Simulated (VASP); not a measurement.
# Al2Si3 (R-3m) in VASP: single point with PBE

Aim: the single point of Al2Si3 with PBE.

Everything below comes from runs of VASP 6.6.1. Logs are shortened: lines on timing, memory, paths and dates and some standing lists are left out, and cuts for length are marked.

### 1 The cell of the first run

The structure is trigonal, space group R-3m (No. 166). The conventional cell has a = 3.355 Å, b = 3.355 Å, c = 23.328 Å, α = 90.00°, β = 90.00°, γ = 120.00°. Al (site symmetry 3m) has 6 Si at 2.35 to 2.48 Å within 3.1 Å. Si (site symmetry -3m) has 6 Al at 2.48 Å and 12 Si at 3.36 to 3.48 Å within 3.5 Å. Si (site symmetry 3m) has 3 Al at 2.35 Å and 3 Si at 2.78 Å within 3.1 Å.

### 2 Single point, PBE

Input file INCAR:

```
SYSTEM = Al2Si3
PREC = Accurate
ENCUT = 500
EDIFF = 1E-6
ISMEAR = 0
SIGMA = 0.1
LREAL = .False.
LASPH = .True.
NELM = 120
ALGO = Normal
ISIF = 2
LWAVE = .False.
LCHARG = .False.
GGA = PE
NBANDS = 17
GGA_COMPAT = .False.
```

Input file KPOINTS:

```
regular mesh
0
Gamma
  6 6 6
  0 0 0
```

Input file POSCAR:

```
Al2Si3
1.0
    1.6775163738      0.9685145300      7.7761393223
   -1.6775163738      0.9685145300      7.7761393223
    0.0000000000     -1.9370290600      7.7761393223
Al Si
2 3
Direct
    0.4000000000      0.4000000000      0.4000000000
    0.6000000000      0.6000000000      0.6000000000
    0.0000000000      0.0000000000      0.0000000000
    0.2095000000      0.2095000000      0.2095000000
    0.7905000000      0.7905000000      0.7905000000
```

Potentials or basis: VASP PAW PBE potentials, release 64 (Al, Si).

Launch:

```
> cat potpaw_PBE.64/Al/POTCAR potpaw_PBE.64/Si/POTCAR > POTCAR
> mpirun -np 1 vasp_std > vasp.out
```

OUTCAR:

```text
SYSTEM = Al2Si3
   PREC = Accurate
   ENCUT = 500
   EDIFF = 1E-6
   ISMEAR = 0
   LREAL = .False.
   LASPH = .True.
   NELM = 120
   ISIF = 2
   GGA = PE

 ion  position               nearest neighbor table
   1  0.400  0.400  0.400-   5 2.35   5 2.35   5 2.35   3 2.48   3 2.48   3 2.48
   2  0.600  0.600  0.600-   4 2.35   4 2.35   4 2.35   3 2.48   3 2.48   3 2.48
   3  0.000  0.000  0.000-   2 2.48   2 2.48   1 2.48   1 2.48   2 2.48   1 2.48
   4  0.209  0.209  0.209-   2 2.35   2 2.35   2 2.35   5 2.78   5 2.78   5 2.78
   5  0.791  0.791  0.791-   1 2.35   1 2.35   1 2.35   4 2.78   4 2.78   4 2.78

  LATTYP: Found a trigonal (rhomboedric) cell.
 ALAT       =     8.0137646795
 COS(alpha) =     0.9123624232

  Lattice vectors:

 A1 = (   1.6775163738,   0.9685145300,   7.7761393223)
 A2 = (  -1.6775163738,   0.9685145300,   7.7761393223)
 A3 = (   0.0000000000,  -1.9370290600,   7.7761393223)

Analysis of symmetry for initial positions (statically):
=====================================================================
 Subroutine PRICEL returns:
 Original cell was already a primitive cell.

 Routine SETGRP: Setting up the symmetry group for a
 trigonal (rhombohedral) supercell.

 Subroutine GETGRP returns: Found 12 space group operations
 (whereof 12 operations were pure point group operations)
 out of a pool of 12 trial point group operations.

The static configuration has the point symmetry D_3d.

Analysis of symmetry for dynamics (positions and initial velocities):
=====================================================================
 Subroutine PRICEL returns:
 Original cell was already a primitive cell.

 Routine SETGRP: Setting up the symmetry group for a
 trigonal (rhombohedral) supercell.

 Subroutine GETGRP returns: Found 12 space group operations
 (whereof 12 operations were pure point group operations)
 out of a pool of 12 trial point group operations.

The dynamic configuration has the point symmetry D_3d.

 Subroutine INISYM returns: Found 12 space group operations
 (whereof 12 operations are pure point group operations),
 and found     1 'primitive' translations

----------------------------------------------------------------------------------------

                                     Primitive cell

  volume of cell :      75.8033

  direct lattice vectors                    reciprocal lattice vectors
     1.677516374  0.968514530  7.776139322     0.298059684  0.172084839  0.042866173
    -1.677516374  0.968514530  7.776139322    -0.298059684  0.172084839  0.042866173
     0.000000000 -1.937029060  7.776139322     0.000000000 -0.344169677  0.042866173

  length of vectors
     8.013764680  8.013764680  8.013764680     0.346828885  0.346828885  0.346828885

  position of ions in fractional coordinates (direct lattice)
     0.400000000  0.400000000  0.400000000
     0.600000000  0.600000000  0.600000000
     0.000000000  0.000000000  0.000000000
     0.209500000  0.209500000  0.209500000
     0.790500000  0.790500000  0.790500000

  ion indices of the primitive-cell ions
   primitive index   ion index
                 1           1
                 2           2
                 3           3
                 4           4
                 5           5

----------------------------------------------------------------------------------------

 KPOINTS: regular mesh

Automatic generation of k-mesh.
 Grid dimensions read from file:
 generate k-points for:    6    6    6

 Generating k-lattice:

  Cartesian coordinates                     Fractional coordinates (reciprocal lattice)
     0.049676614  0.028680806  0.007144362     0.166666667  0.000000000 -0.000000000
    -0.049676614  0.028680806  0.007144362     0.000000000  0.166666667 -0.000000000
     0.000000000 -0.057361613  0.007144362    -0.000000000 -0.000000000  0.166666667

  Length of vectors
     0.057804814  0.057804814  0.057804814

  Shift w.r.t. Gamma in fractional coordinates (k-lattice)
     0.000000000  0.000000000  0.000000000

 Subroutine IBZKPT returns following result:
 ===========================================

 Found     32 irreducible k-points:

 Following reciprocal coordinates:
            Coordinates               Weight
  0.000000  0.000000  0.000000      1.000000
  0.166667  0.000000  0.000000      6.000000
  0.333333  0.000000 -0.000000      6.000000
  0.500000  0.000000 -0.000000      3.000000
  0.166667  0.166667  0.000000      6.000000
  0.333333  0.166667 -0.000000     12.000000
[... 16 lines left out ...]
  0.500000  0.500000  0.166667      6.000000
 -0.333333  0.500000  0.166667     12.000000
 [... further k-points ...]
   k-points           NKPTS =     32   k-points in BZ     NKDIM =     32   number of bands    NBANDS=     17
   number of dos      NEDOS =    301   number of ions     NIONS =      5
   total plane-waves  NPLWV = 216000
   dimension x,y,z NGX =    60 NGY =   60 NGZ =   60
   dimension x,y,z NGXF=   120 NGYF=  120 NGZF=  120
   ions per type =               2   3
   NGX,Y,Z   is equivalent  to a cutoff of  12.45, 12.45, 12.45 a.u.
   NGXF,Y,Z  is equivalent  to a cutoff of  24.89, 24.89, 24.89 a.u.
 SYSTEM =  Al2Si3
   PREC   = accura    normal or accurate (medium, high low for compatibility)
   ISTART =      0    job   : 0-new  1-cont  2-samecut
   ICHARG =      2    charge: 1-file 2-atom 10-const
   ISPIN  =      1    spin polarized calculation?
   LNONCOLLINEAR =      F non collinear calculations
   LSORBIT =      F    spin-orbit coupling
   LASPH  =      T    aspherical Exc in radial PAW
   ENCUT  =  500.0 eV  36.75 Ry    6.06 a.u.  14.61 14.61 14.61*2*pi/ulx,y,z
   NELM   =    120;   NELMIN=  2; NELMDL= -5     # of ELM steps
   EDIFF  = 0.1E-05   stopping-criterion for ELM
   LREAL  =      F    real-space projection
   EDIFFG = 0.1E-04   stopping-criterion for IOM
   NSW    =      0    number of steps for IOM
   IBRION =     -1    ionic relax: 0-MD 1-quasi-New 2-CG
   NFREE  =      0    steps in history (QN), initial steepest desc. (CG)
   ISIF   =      2    stress and relaxation
   ISYM   =      2    0-nonsym 1-usesym 2-fastsym
   POTIM  = 0.5000    time-step for ionic-motion
   TEBEG  =    0.0;   TEEND  =   0.0 temperature during run
   PSTRESS=    0.0 pullay stress
   NELECT =      18.0000    total number of electrons
   NUPDOWN=      -1.0000    fix difference up-down
   EMIN   =  10.00;   EMAX   =-10.00  energy-range for DOS
   EFERMI =   0.00;   METHOD = LEGACY
   ISMEAR =     0;   SIGMA  =   0.10  broadening in eV -4-tet -1-fermi 0-gaus
   EFERMI_NEDOS =   21; number of points for ismear=-14 and -15
   IALGO  =     38    algorithm
   IMIX   =      4    mixing-type and parameters
     AMIX     =   0.40;   BMIX     =  1.00
     AMIX_MAG =   1.60;   BMIX_MAG =  1.00
  volume/ion in A,a.u.               =      15.16       102.31
  Fermi-wavevector in a.u.,A,eV,Ry     =   1.013763  1.915734 13.982906  1.027715
  Thomas-Fermi vector in A             =   2.146950
   LORBIT       =      0    0 simple, 1 ext, 2 COOP (PROOUT), +10 PAW based schemes
   GGA     = PE    functional components
   LHFCALC =     F    Hartree Fock is set to
   AEXX    =    0.0000 exact exchange contribution
   IVDW    =     0    specifies the selected vdW correction
   LEPSILON=     F    determine dielectric tensor
   LRPA    =     F    only Hartree local field effects (RPA)
 non-spin polarized calculation
 Gauss-broadening in eV      SIGMA  =   0.10
  energy-cutoff  :      500.00
  volume of cell :       75.80
 maximum number of plane-waves:      1941
 NGX is ok and might be reduce to    60

 number of electron      18.0000000 magnetization

 Free energy of the ion-electron system (eV)
  ---------------------------------------------------
  ext. energy  EPLUGINS =         0.00000000
  ---------------------------------------------------
  free energy    TOTEN  =       -20.54335263 eV

  energy without entropy =      -20.53644650  energy(sigma->0) =      -20.53989957

 E-fermi :   8.8391     XC(G=0): -10.7077

 val. band max:        8.8167985711   @ k =  -0.3333   0.3333   0.0000
 cond. band min:       8.8539116822   @ k =   0.5000   0.1667  -0.0000
 fundamental gap:      0.0371131111
 Fermi energy:         8.8391072624

 k-point     1 :       0.0000    0.0000    0.0000
  band No.  band energies     occupation
      1      -4.0856      2.00000
      2      -1.8356      2.00000
      3      -1.6395      2.00000
      4       5.1871      2.00000
      5       5.1893      2.00000
      6      10.8831      0.00000
[... 9 lines left out ...]
     16      15.3324      0.00000
     17      15.6295      0.00000

 k-point     2 :       0.1667    0.0000    0.0000
  band No.  band energies     occupation
      1      -3.6091      2.00000
      2      -1.5478      2.00000
      3      -1.0081      2.00000
      4       5.0882      2.00000
      5       6.0099      2.00000
      6       7.5639      2.00000
[... 9 lines left out ...]
     16      15.6584      0.00000
     17      15.6949      0.00000

 k-point     3 :       0.3333    0.0000   -0.0000
  band No.  band energies     occupation
      1      -2.1986      2.00000
      2      -0.4409      2.00000
      3       0.5413      2.00000
      4       3.5097      2.00000
      5       4.7716      2.00000
      6       6.0449      2.00000
[... 9 lines left out ...]
     16      14.6151      0.00000
     17      15.3976      0.00000

 k-point     4 :       0.5000    0.0000   -0.0000
  band No.  band energies     occupation
      1      -0.2123      2.00000
      2       0.3706      2.00000
      3       1.0023      2.00000
      4       2.3704      2.00000
      5       3.2986      2.00000
      6       3.5161      2.00000
[... 9 lines left out ...]
     16      13.5443      0.00000
     17      15.0309      0.00000

 k-point     5 :       0.1667    0.1667    0.0000
  band No.  band energies     occupation
      1      -3.5877      2.00000
      2      -1.7713      2.00000
      3      -0.7480      2.00000
      4       4.6600      2.00000
      5       6.4210      2.00000
      6       7.8447      2.00000
[... 9 lines left out ...]
     16      14.9942      0.00000
     17      15.9708      0.00000

 k-point     6 :       0.3333    0.1667   -0.0000
  band No.  band energies     occupation
      1      -2.6225      2.00000
      2      -1.0845      2.00000
      3       0.3960      2.00000
      4       4.7734      2.00000
      5       5.8563      2.00000
      6       5.9822      2.00000
[... 9 lines left out ...]
     16      14.6311      0.00000
     17      15.3483      0.00000
[... 281 lines left out ...]
 k-point    21 :      -0.3333    0.3333    0.1667
  band No.  band energies     occupation
      1      -0.5545      2.00000
      2      -0.0579      2.00000
      3       1.6933      2.00000
      4       3.4097      2.00000
      5       4.0846      2.00000
      6       4.5689      2.00000
[... 9 lines left out ...]
     16      14.6031      0.00000
     17      15.9117      0.00000

 k-point    22 :      -0.1667    0.3333    0.1667
  band No.  band energies     occupation
      1      -0.8519      2.00000
      2       0.7603      2.00000
      3       1.4881      2.00000
      4       2.6404      2.00000
      5       3.2160      2.00000
      6       4.7948      2.00000
[... 9 lines left out ...]
     16      15.6970      0.00000
     17      16.1706      0.00000

 k-point    23 :       0.5000    0.5000    0.1667
  band No.  band energies     occupation
      1      -1.8895      2.00000
      2      -1.3544      2.00000
      3       1.7590      2.00000
      4       3.7315      2.00000
      5       4.1436      2.00000
      6       4.6037      2.00000
[... 9 lines left out ...]
     16      14.3417      0.00000
     17      15.6847      0.00000

 k-point    24 :      -0.3333    0.5000    0.1667
  band No.  band energies     occupation
      1      -0.4604      2.00000
      2      -0.1902      2.00000
      3       1.7656      2.00000
      4       3.2955      2.00000
      5       3.9705      2.00000
      6       4.6815      2.00000
[... 9 lines left out ...]
     16      14.6492      0.00000
     17      15.3024      0.00000

 [... further k-points ...]

------------------------ aborting loop because EDIFF is reached ----------------------------------------

  FORCE on cell =-STRESS in cart. coord.  units (eV):
  Direction    XX          YY          ZZ          XY          YZ          ZX
  --------------------------------------------------------------------------------------
  -------------------------------------------------------------------------------------
  Total        9.3807328      9.3807328      9.3948218      0.0000000      0.0000000     -0.0000000
  in kB      198.2709816    198.2709816    198.5687665      0.0000000      0.0000000     -0.0000000
  external PRESSURE =     198.3702432 kB  Pullay stress =       0.0000000 kB

 VOLUME and BASIS-vectors are now :
 -----------------------------------------------------------------------------
  energy-cutoff  :      500.00
  volume of cell :       75.80
      direct lattice vectors                 reciprocal lattice vectors
     1.677516374  0.968514530  7.776139322     0.298059684  0.172084839  0.042866173
    -1.677516374  0.968514530  7.776139322    -0.298059684  0.172084839  0.042866173
     0.000000000 -1.937029060  7.776139322     0.000000000 -0.344169677  0.042866173

 POSITION                                       TOTAL-FORCE (eV/Angst)
 -----------------------------------------------------------------------------------
      0.00000      0.00000      9.33137         0.000000     -0.000000     -1.302075
      0.00000      0.00000     13.99705         0.000000      0.000000      1.302075
      0.00000      0.00000      0.00000         0.000000     -0.000000      0.000000
      0.00000      0.00000      4.88730         0.000000     -0.000000     -3.662458
      0.00000      0.00000     18.44111         0.000000     -0.000000      3.662458
 -----------------------------------------------------------------------------------
    total drift:                                0.000000      0.000000     -0.000000

  FREE ENERGIE OF THE ION-ELECTRON SYSTEM (eV)
  ---------------------------------------------------
  free  energy   TOTEN  =       -20.5433526325 eV

  energy  without entropy=      -20.5364465042  energy(sigma->0) =      -20.53989957
```

Wall time 2.5 min (1 thread of Intel Xeon 8481C, shared host); peak memory 0.47 GiB.

What came out:

* Free energy: -20.5434 eV
* Pressure: 19.8 GPa
* Largest force: 3.662 eV/Å
* Band gap on the k mesh: zero (bands 9 and 10 overlap by 4.34 eV)

Forces in eV/Å, atoms in the order of the input:
```
Al   0.000  0.000 -1.302
Al   0.000  0.000  1.302
Si   0.000  0.000  0.000
Si   0.000  0.000 -3.662
Si   0.000  0.000  3.662
```

Levels at points of the mesh, in eV from the Fermi level:
| k point | band 5 | band 6 | band 7 | band 8 | band 9 | band 10 | band 11 | band 12 | band 13 | band 14 |
| --- | --- | --- | --- | --- | --- | --- | --- | --- | --- | --- |
| (0.00, 0.00, 0.00) | -3.65 | 2.04 | 2.04 | 2.22 | 2.22 | 2.71 | 2.71 | 4.52 | 4.52 | 5.28 |
| (0.50, 0.00, 0.00) | -5.54 | -5.32 | -1.25 | -1.21 | -0.88 | -0.74 | 0.81 | 1.12 | 2.40 | 3.12 |
| (0.50, 0.50, 0.00) | -4.71 | -4.53 | -2.86 | -1.51 | -1.33 | 0.60 | 0.81 | 1.12 | 1.53 | 2.75 |
| (0.50, 0.50, 0.50) | 0.04 | 1.87 | 1.87 | 2.45 | 2.45 | 2.45 | 2.63 | 2.63 | 5.29 | 5.29 |

Caveat: the k points lie up to 0.36 Å⁻¹ apart, too coarse for converged energies and pressures of a metal; forces of over 1 eV/Å act on the atoms, so gaps and moduli don't describe the material at rest.

The gap in the log of VASP goes by the Fermi energy; the results here count the filled bands.